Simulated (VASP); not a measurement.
# SnHSeS in VASP: further runs, part 2 of 2

VASP 6.6.1. The steps go on from the part before.

## 3. Single point, PBE+D3(BJ), collinear spin

Contents of INCAR:

```
SYSTEM = SnHSeS
ALGO = Normal
DIPOL = 0.5 0.5 0.313
EDIFF = 1E-6
ENCUT = 400
GGA = PE
GGA_COMPAT = .False.
IDIPOL = 3
ISIF = 2
ISMEAR = 0
ISPIN = 2
IVDW = 12
LASPH = .True.
LCHARG = .False.
LDIPOL = .True.
LORBIT = 11
LREAL = .False.
LWAVE = .False.
MAGMOM = 0 0 0 1
NBANDS = 26
NELM = 200
NELMDL = -8
PREC = Accurate
SIGMA = 0.05
```

Contents of KPOINTS:

```
k-points
0
Gamma
  9 9 1
  0 0 0
```

Contents of POSCAR:

```
SnHSeS
1.0
    3.6702597540      0.0000000000      0.0000000000
   -1.8351298770      3.1785381854      0.0000000000
    0.0000000000      0.0000000000     20.3330043968
Sn S Se H
1 1 1 1
Direct
    0.0000000000      0.0000000000      0.2826327887
    0.3333333333      0.6666666667      0.3606453947
    0.3333333333      0.6666666667      0.1967244939
    0.5555555556      0.4444444444      0.4127773856
```

Potentials or basis: VASP PAW PBE potentials, release 64 (Sn_d, S, Se, H).

The run is started by

```sh
$ cat potpaw_PBE.64/Sn_d/POTCAR potpaw_PBE.64/S/POTCAR potpaw_PBE.64/Se/POTCAR potpaw_PBE.64/H/POTCAR > POTCAR
$ mpirun -np 1 vasp_std > vasp.out
```

Wall time 9.4 min (1 thread of Oxide Virtual Turin-like, shared host); peak memory 0.39 GiB.

It converged, with:

```yaml
Free_energy: -14.7343 eV
Largest_force: 3.349 eV/Å
Net_moment: 0.00 μB per cell
Valence_electrons_inside_the_program's_atomic_spheres: Sn 12.21; S 3.64; Se 3.80; H 0.41
Dispersion_energy_per_atom: -0.205 eV
```

Forces in eV/Å, atoms in the order of the input:
```
Sn  -0.349  0.202 -1.578
S    1.510 -0.872  2.859
Se   0.163 -0.094  0.083
H   -1.324  0.764 -1.365
```

Levels at points of the mesh, in eV from the Fermi level:
Spin up:
```
           k point  band 11  band 12  band 13  band 14  band 15  band 16
(0.00, 0.00, 0.00)    -1.81    -0.31    -0.05    -0.03     2.15     3.89
```
Spin down:
```tsv
k point	band 9	band 10	band 11	band 12	band 13	band 14	band 15	band 16	band 17	band 18
(0.00, 0.00, 0.00)	-3.62	-2.06	-1.81	-0.31	-0.05	-0.03	2.15	3.89	4.04	4.23
```

Caveat: spin-orbit coupling is left out, which moves the levels of the heavy elements.

## 4. Single point, PBE+D3(BJ), collinear spin

Contents of INCAR:

```
SYSTEM = SnHSeS
  PREC = Accurate
  ENCUT = 400
  EDIFF = 1E-6
  ISMEAR = 0
  SIGMA = 0.05
  LREAL = .FALSE.
  LASPH = .TRUE.
  NELM = 200
  ALGO = Normal
  ISIF = 2
  LWAVE = .FALSE.
  LCHARG = .TRUE.
  ISPIN = 2
  MAGMOM = 0 0 0 1
  LORBIT = 11
  LDIPOL = .TRUE.
  IDIPOL = 3
  DIPOL = 0.5 0.5 0.319
  GGA = PE
  IVDW = 12
  LELF = .TRUE.
  LVHAR = .TRUE.
  LVACPOTAV = .TRUE.
  NBANDS = 26
  GGA_COMPAT = .FALSE.
  NELMDL = -8
```

Contents of KPOINTS:

```
Automatic mesh
0
G
  9 9 1
  0 0 0
```

POSCAR: that of step 3 with these lines changed.

```diff
@@ -11,2 +11,2 @@
     0.3333333333      0.6666666667      0.1967244939
-    0.5555555556      0.4444444444      0.4127773856
+    0.5555555556      0.4444444444      0.4349088912
```

The run is started by

```sh
$ cat potpaw_PBE.64/Sn_d/POTCAR potpaw_PBE.64/S/POTCAR potpaw_PBE.64/Se/POTCAR potpaw_PBE.64/H/POTCAR > POTCAR
$ mpirun -np 1 vasp_std > vasp.out
```

Run time: 18 min. Hardware: 1 thread of Oxide Virtual Turin-like, shared host; peak memory 0.43 GiB.

The run converged. Its results:

```yaml
Free_energy: -14.0064 eV
Largest_force: 2.587 eV/Å
Net_moment: 0.16 μB per cell
Site_moments: Sn +0.01; S +0.01; Se +0.01; H +0.04 μB
Valence_electrons_inside_the_program's_atomic_spheres: Sn 12.18; S 3.62; Se 3.80; H 0.37
Dispersion_energy_per_atom: -0.207 eV
```

Forces in eV/Å, atoms in the order of the input:
```
Sn  -0.179  0.103 -0.842
S    0.839 -0.485  2.398
Se   0.200 -0.115  0.132
H   -0.860  0.497 -1.688
```

Levels at points of the mesh, in eV from the Fermi level:
Spin up:
| k point | band 11 | band 12 | band 13 | band 14 | band 15 | band 16 | band 17 | band 18 |
| --- | --- | --- | --- | --- | --- | --- | --- | --- |
| (0.00, 0.00, 0.00) | -1.69 | -0.55 | -0.17 | -0.15 | 1.36 | 3.77 | 4.14 | 4.23 |
Spin down:
```
           k point  band 10  band 11  band 12  band 13  band 14  band 15  band 16  band 17
(0.00, 0.00, 0.00)    -1.78    -1.67    -0.44    -0.16    -0.13     1.53     3.79     4.16
```

Caveat: spin-orbit coupling is left out, which moves the levels of the heavy elements.

## 5. Single point, PBE+D3(BJ), collinear spin

INCAR: that of step 4 with these lines changed.

```diff
@@ -12,3 +12,3 @@
   LWAVE = .FALSE.
-  LCHARG = .TRUE.
+  LCHARG = .FALSE.
   ISPIN = 2
@@ -18,8 +18,5 @@
   IDIPOL = 3
-  DIPOL = 0.5 0.5 0.319
+  DIPOL = 0.5 0.5 0.330
   GGA = PE
   IVDW = 12
-  LELF = .TRUE.
-  LVHAR = .TRUE.
-  LVACPOTAV = .TRUE.
   NBANDS = 26
```

KPOINTS is that of step 4.

POSCAR: that of step 4 with these lines changed.

```diff
@@ -11,2 +11,2 @@
     0.3333333333      0.6666666667      0.1967244939
-    0.5555555556      0.4444444444      0.4349088912
+    0.5555555556      0.4444444444      0.4791719023
```

The run is started by

```sh
$ cat potpaw_PBE.64/Sn_d/POTCAR potpaw_PBE.64/S/POTCAR potpaw_PBE.64/Se/POTCAR potpaw_PBE.64/H/POTCAR > POTCAR
$ mpirun -np 1 vasp_std > vasp.out
```

Run time: 11 min. Hardware: 1 thread of Oxide Virtual Turin-like, shared host; peak memory 0.41 GiB.

The run converged. Its results:

```
Free energy                                           : -13.5933 eV
Largest force                                         : 0.107 eV/Å
Band gap on the k mesh                                : 0.18 eV (least direct gap 0.47 eV)
Net moment                                            : 1.00 μB per cell
Site moments                                          : Sn +0.01; S +0.02; Se +0.02; H +0.37 μB
Valence electrons inside the program's atomic spheres : Sn 12.12; S 3.67; Se 3.81; H 0.38
Dispersion energy per atom                            : -0.199 eV
```

Forces in eV/Å, atoms in the order of the input:
```
Sn   0.004 -0.002 -0.025
S   -0.050  0.029  0.091
Se   0.028 -0.016  0.001
H    0.017 -0.010 -0.066
```

Levels at points of the mesh, in eV from the valence-band top:
Spin up:
| k point | band 12 | band 13 | band 14 | band 15 | band 16 | band 17 |
| --- | --- | --- | --- | --- | --- | --- |
| (0.00, 0.00, 0.00) | -1.20 | -0.01 | -0.01 | 0.76 | 3.93 | 4.37 |
Spin down:
```
           k point  band 11  band 12  band 13  band 14  band 15  band 16
(0.00, 0.00, 0.00)    -1.22     0.00     0.00     0.47     2.75     4.00
```

Caveat: spin-orbit coupling is left out, which moves the levels of the heavy elements.

## 6. Single point, PBE+D3(BJ), collinear spin

Contents of INCAR:

```
ALGO = Normal
DIPOL = 0.5 0.5 0.330
EDIFF = 1E-6
ENCUT = 400
GGA = PE
GGA_COMPAT = F
IDIPOL = 3
ISIF = 2
ISMEAR = 0
ISPIN = 2
IVDW = 12
LASPH = T
LCHARG = F
LDIPOL = T
LORBIT = 11
LREAL = F
LWAVE = F
MAGMOM = 0 0 0 1
NBANDS = 26
NELM = 200
NELMDL = -8
PREC = Accurate
SIGMA = 0.05
```

Contents of KPOINTS:

```
k-points
0
Gamma
  9 9 1
```

POSCAR: that of step 5 with these lines changed.

```diff
@@ -11,2 +11,2 @@
     0.3333333333      0.6666666667      0.1967244939
-    0.5555555556      0.4444444444      0.4791719023
+    1.2222222222     -0.2222222222      0.4791719023
```

Potentials or basis: VASP PAW PBE potentials, release 64 (Sn_d, S, Se, H).

The run is started by

```sh
$ cat potpaw_PBE.64/Sn_d/POTCAR potpaw_PBE.64/S/POTCAR potpaw_PBE.64/Se/POTCAR potpaw_PBE.64/H/POTCAR > POTCAR
$ mpirun -np 1 vasp_std > vasp.out
```

It took 8 min on 1 thread of Oxide Virtual Turin-like, shared host; peak memory 0.41 GiB.

The run converged. Its results:

| Item | Value |
| --- | --- |
| Free energy | -13.5676 eV |
| Largest force | 0.178 eV/Å |
| Band gap on the k mesh | 0.19 eV (least direct gap 0.29 eV) |
| Net moment | 1.00 μB per cell |
| Site moments | Sn +0.02; S +0.02; Se +0.03; H +0.36 μB |
| Valence electrons inside the program's atomic spheres | Sn 12.13; S 3.66; Se 3.81; H 0.38 |
| Dispersion energy per atom | -0.198 eV |

Forces on the atoms (eV/Å):
```
Sn   0.007 -0.004 -0.071
S    0.089 -0.052  0.145
Se  -0.060  0.035 -0.009
H   -0.036  0.021 -0.065
```

Levels at points of the mesh, in eV from the valence-band top:
Spin up:
| k point | band 11 | band 12 | band 13 | band 14 | band 15 | band 16 | band 17 | band 18 |
| --- | --- | --- | --- | --- | --- | --- | --- | --- |
| (0.00, 0.00, 0.00) | -1.27 | -1.04 | -0.03 | -0.03 | 0.80 | 3.91 | 4.36 | 4.37 |
Spin down:
```
           k point  band 11  band 12  band 13  band 14  band 15  band 16
(0.00, 0.00, 0.00)    -1.23     0.00     0.00     0.43     2.61     3.96
```

Caveat: spin-orbit coupling is left out, which moves the levels of the heavy elements.

## 7. Single point, PBE+D3(BJ), collinear spin

Contents of INCAR:

```
PREC = Accurate
ENCUT = 400
EDIFF = 1E-6
ISMEAR = 0
SIGMA = 0.05
LREAL = F
LASPH = T
NELM = 200
ALGO = Normal
ISIF = 2
LWAVE = F
LCHARG = F
ISPIN = 2
MAGMOM = 0 0 0 1
LORBIT = 11
LDIPOL = T
IDIPOL = 3
DIPOL = 0.5 0.5 0.308
GGA = PE
IVDW = 12
NBANDS = 26
GGA_COMPAT = F
NELMDL = -8
```

Contents of KPOINTS:

```
Automatic mesh
0
Gamma
  9 9 1
```

POSCAR: that of step 6 with these lines changed.

```diff
@@ -11,2 +11,2 @@
     0.3333333333      0.6666666667      0.1967244939
-    1.2222222222     -0.2222222222      0.4791719023
+    0.4444444444      0.5555555556      0.3906458801
```

The run is started by

```sh
$ cat potpaw_PBE.64/Sn_d/POTCAR potpaw_PBE.64/S/POTCAR potpaw_PBE.64/Se/POTCAR potpaw_PBE.64/H/POTCAR > POTCAR
$ mpirun -np 1 vasp_std > vasp.out
```

Run time: 8.9 min. Hardware: 1 thread of Oxide Virtual Turin-like, shared host; peak memory 0.42 GiB.

It converged, with:

```yaml
Free_energy: -10.4555 eV
Largest_force: 32.502 eV/Å
Net_moment: 0.00 μB per cell
Valence_electrons_inside_the_program's_atomic_spheres: Sn 12.24; S 4.12; Se 3.79; H 1.20
Dispersion_energy_per_atom: -0.204 eV
```

Forces on the atoms (eV/Å):
```
Sn   -0.610   0.352  -2.833
S   -20.633  11.912 -18.619
Se    0.065  -0.038   0.043
H    21.178 -12.227  21.409
```

Levels at points of the mesh, in eV from the Fermi level:
Spin up:
```tsv
k point	band 10	band 11	band 12	band 13	band 14	band 15	band 16	band 17
(0.00, 0.00, 0.00)	-2.63	-2.42	-0.18	-0.09	0.01	2.95	3.55	3.69
```
Spin down:
```tsv
k point	band 10	band 11	band 12	band 13	band 14	band 15	band 16	band 17
(0.00, 0.00, 0.00)	-2.63	-2.42	-0.18	-0.09	0.01	2.95	3.55	3.69
```

Caveat: atoms lie so close that the PAW spheres overlap strongly, which falsifies energies and pressures; spin-orbit coupling is left out, which moves the levels of the heavy elements.

## 8. Summary

```tsv
cell	gap on the mesh (eV)	moment (μB)	largest force (eV/Å)
as given, atomic positions A	none	0.00	3.13
as given, atomic positions B	none	0.00	3.35
as given, atomic positions C	none	0.16	2.59
as given, atomic positions D	0.18	1.00	0.11
as given, atomic positions E	0.19	1.00	0.18
as given, atomic positions F	none	0.00	32.50
```

Alike in all rows: task single point; level PBE+D3(BJ); potentials or basis VASP PAW PBE potentials, release 64 (Sn_d, S, Se, H); spin collinear; k mesh 9 × 9 × 1; cutoff (eV) 400; smearing gaussian 0.05 eV.

Caveats: spin-orbit coupling is left out, which moves the levels of the heavy elements; atoms lie so close that the PAW spheres overlap strongly, which falsifies energies and pressures (at least some runs).

Absolute energies hang on the potentials; compare differences alone.
